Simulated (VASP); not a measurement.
**Sr4Al16F (a cell with a defect): relaxation of the atoms with LDA**

The system is Sr4Al16F (a cell with a defect).

```
CELL_PARAMETERS angstrom
0.00000 0.00000 -11.20640
-4.48908 4.48908 0.00000
4.48908 4.48908 -11.20640
ATOMIC_POSITIONS crystal
Sr 0.50000 0.50000 0.00000
Sr 0.50000 0.50000 0.50000
Sr 0.00000 0.00000 0.00000
Sr 0.00000 0.00000 0.50000
Al 0.00000 0.75000 0.25000
Al 0.00000 0.25000 0.25000
Al 0.10428 0.50000 0.00000
Al 0.89572 0.50000 0.00000
Al 0.00000 0.75000 0.75000
Al 0.00000 0.25000 0.75000
Al 0.10428 0.50000 0.50000
Al 0.89572 0.50000 0.50000
Al 0.50000 0.25000 0.25000
Al 0.50000 0.75000 0.25000
Al 0.60428 0.00000 0.00000
Al 0.39572 0.00000 0.00000
Al 0.50000 0.25000 0.75000
Al 0.50000 0.75000 0.75000
Al 0.60428 0.00000 0.50000
Al 0.39572 0.00000 0.50000
F 0.29576 0.74652 0.24552
```

```yaml
Program: VASP 6.6.1
Task: relaxation of the atoms
Functional: LDA
Potentials_or_basis: VASP PAW LDA potentials, release 64 (Sr_sv, Al, F)
Cutoff: 520 eV
k_mesh: 2 × 2 × 2
Occupations: fermi-dirac, width 0.05 eV
Spin: no spin polarisation
Dipole_correction: no
Further_INCAR_settings: LREAL = Auto; ALGO = Normal; EDIFF = 1e-06; IBRION = 2; EDIFFG = -0.08; NSW = 45
```

- Energy gained by relaxing: 99.0 meV/atom
- Ionic steps: 44
- Pressure after relaxing: -2.3 GPa
- Largest force after relaxing: 0.067 eV/Å
- Band gap on the k mesh: zero (an odd number of electrons rules out a gap without spin polarisation)

Forces in eV/Å, atoms in the order of the input:
```
Sr   0.028 -0.043  0.024
Sr  -0.031 -0.004 -0.019
Sr   0.023 -0.003 -0.006
Sr   0.025  0.030  0.014
Al   0.012  0.005  0.019
Al  -0.007  0.002  0.010
Al  -0.014  0.015  0.012
Al  -0.003  0.011  0.005
Al  -0.032  0.013  0.003
Al   0.045 -0.009  0.048
Al   0.009 -0.006 -0.043
Al   0.014  0.002 -0.008
Al  -0.027 -0.011  0.002
Al   0.006  0.007  0.005
Al  -0.005 -0.003 -0.006
Al   0.002  0.000 -0.037
Al   0.016 -0.003 -0.026
Al  -0.019  0.005  0.008
Al  -0.011 -0.014  0.002
Al  -0.004 -0.006 -0.002
F   -0.027  0.011 -0.006
```

Stress tensor (GPa, compression positive):
```
-2.00 -0.01  0.28
-0.01 -2.62 -0.01
 0.28 -0.01 -2.39
```

The path:
| step | energy change (eV) | largest force (eV/Å) | pressure (GPa) |
| --- | --- | --- | --- |
| 1 | 0.0000 | 2.7176 | -1.38 |
| 3 | -1.5206 | 0.3501 | -2.18 |
| 5 | -1.5438 | 0.2505 | -2.26 |
| 7 | -1.5742 | 0.2874 | -2.39 |
| 9 | -1.6122 | 0.4968 | -2.49 |
| 11 | -1.6266 | 0.5147 | -2.51 |
| 13 | -1.6765 | 0.5812 | -2.54 |
| 15 | -1.7726 | 0.3026 | -2.45 |
| 17 | -1.7925 | 0.1856 | -2.46 |
| 19 | -1.8204 | 0.3078 | -2.50 |
| 21 | -1.8411 | 0.1198 | -2.41 |
| 23 | -1.8550 | 0.0976 | -2.37 |
| 25 | -1.8687 | 0.1925 | -2.38 |
| 27 | -1.8899 | 0.2340 | -2.36 |
| 29 | -1.9609 | 0.4088 | -2.19 |
| 31 | -1.9754 | 0.4062 | -2.18 |
| 33 | -1.9765 | 0.4063 | -2.17 |
| 35 | -2.0088 | 0.2205 | -2.24 |
| 37 | -2.0298 | 0.2272 | -2.34 |
| 39 | -2.0548 | 0.1278 | -2.34 |
| 41 | -2.0622 | 0.1468 | -2.34 |
| 43 | -2.0751 | 0.1120 | -2.32 |
| 44 | -2.0800 | 0.0669 | -2.34 |

Final structure:
```yaml
crystal:
  lattice:
    - [0.00000, 0.00000, -11.20640]
    - [-4.48908, 4.48908, 0.00000]
    - [4.48908, 4.48908, -11.20640]
  atoms:
    - { symbol: Sr, position: [0.47644, 0.49862, 0.01057] }
    - { symbol: Sr, position: [0.50358, 0.49559, 0.50451] }
    - { symbol: Sr, position: [0.99516, 0.00702, 0.99320] }
    - { symbol: Sr, position: [0.98566, 0.98873, 0.50101] }
    - { symbol: Al, position: [0.99964, 0.75133, 0.24878] }
    - { symbol: Al, position: [0.99614, 0.24751, 0.24880] }
    - { symbol: Al, position: [0.11042, 0.50321, 0.00387] }
    - { symbol: Al, position: [0.89298, 0.51738, 0.98648] }
    - { symbol: Al, position: [0.01494, 0.76233, 0.73255] }
    - { symbol: Al, position: [0.99615, 0.23720, 0.76465] }
    - { symbol: Al, position: [0.07307, 0.45966, 0.53940] }
    - { symbol: Al, position: [0.87076, 0.49352, 0.50532] }
    - { symbol: Al, position: [0.51170, 0.26708, 0.23580] }
    - { symbol: Al, position: [0.45938, 0.69678, 0.30283] }
    - { symbol: Al, position: [0.62330, 0.01125, 0.98762] }
    - { symbol: Al, position: [0.38138, 0.00541, 0.99353] }
    - { symbol: Al, position: [0.48921, 0.24864, 0.75143] }
    - { symbol: Al, position: [0.49363, 0.74989, 0.75129] }
    - { symbol: Al, position: [0.61698, 0.99638, 0.49683] }
    - { symbol: Al, position: [0.39560, 0.01418, 0.48306] }
    - { symbol: F, position: [0.40964, 0.79481, 0.20397] }
```

Levels at points of the mesh, in eV from the Fermi level:
```
           k point  band 44  band 45  band 46  band 47  band 48  band 49  band 50  band 51
(0.00, 0.00, 0.00)    -1.71    -0.78    -0.57    -0.35     0.19     0.35     0.46     0.59
(0.50, 0.00, 0.00)    -1.31    -1.16    -1.09    -0.95     0.20     0.90     1.03     1.05
(0.50, 0.50, 0.50)    -1.31    -1.16    -1.09    -0.94     0.20     0.90     1.03     1.05
(0.00, 0.50, 0.00)    -1.22    -1.01    -1.00    -0.85     0.21     0.59     0.67     0.83
(0.00, 0.00, 0.50)    -1.22    -1.01    -0.99    -0.85     0.22     0.60     0.67     0.83
(0.50, 0.50, 0.00)    -0.55    -0.54    -0.46    -0.24    -0.14     0.03     0.13     0.17
(0.50, 0.00, 0.50)    -2.01    -1.74    -0.62    -0.35    -0.12    -0.08    -0.01     0.53
(0.00, 0.50, 0.50)    -0.96    -0.82    -0.64    -0.28     0.06     0.24     0.50     0.52
```

Run time: 82 min on 2 MPI ranks on Intel(R) Xeon(R) Platinum 8488C (Sapphire Rapids) (shared host), peak memory 0.68 GiB a rank.

Caveat: the k points lie up to 0.49 Å⁻¹ apart, too coarse for converged energies and pressures of a metal; the relaxation stopped at a loose force limit of 0.08 eV/Å, so its end isn't a converged minimum.
